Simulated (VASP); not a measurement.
Write the native input for VASP 6.6.1 that does the following.

* Task: single point
* Functional: LDA
* Potentials or basis: VASP PAW LDA potentials, release 64 (Ag)
* Cutoff: 520 eV
* k mesh: 12 × 8 × 1
* Occupations: fermi-dirac, width 0.1 eV
* Spin: no spin polarisation
* Dipole correction: yes
* Further INCAR settings: ALGO = Normal; EDIFF = 1e-06; NBANDS = 30

The structure of Ag lies in POSCAR:

```
Ag
1.0
    2.8289222034      0.0000000000      0.0000000000
    0.0000000000      4.0007001470      0.0000000000
    0.0000000000      0.0000000000     20.2434000000
Ag
4
Direct
    0.2500000000      0.2500000000      0.3951909436
    0.7500000000      0.7500000000      0.4650636476
    0.2500000000      0.2500000000      0.5349363520
    0.7500000000      0.7500000000      0.6048090564
```

These files were run (other wordings do the same):

INCAR

```
PREC = Accurate ; ENCUT = 520
EDIFF = 1E-6 ; ISMEAR = -1
SIGMA = 0.1 ; LREAL = False
LASPH = True ; NELM = 80
ALGO = Normal ; ISIF = 2
LWAVE = False ; LCHARG = False
LDIPOL = True ; IDIPOL = 3
DIPOL = 0.5 0.5 0.500 ; NBANDS = 30
```

KPOINTS

```
Automatic mesh
0
Gamma
  12 8 1
```

Potentials or basis: VASP PAW LDA potentials, release 64 (Ag).

Run with:

```bash
$ cat potpaw_LDA.64/Ag/POTCAR > POTCAR
$ mpirun -np 1 vasp_std > vasp.out
```

It gave:

```yaml
Largest_force: 0.408 eV/Å
Band_gap_on_the_k_mesh: zero (bands 22 and 23 overlap by 2.73 eV)
```

Wall time 2.7 min on 1 thread of AMD EPYC 9R45 96-Core Processor (Zen 5), with other jobs on the host, peak memory 0.33 GiB.
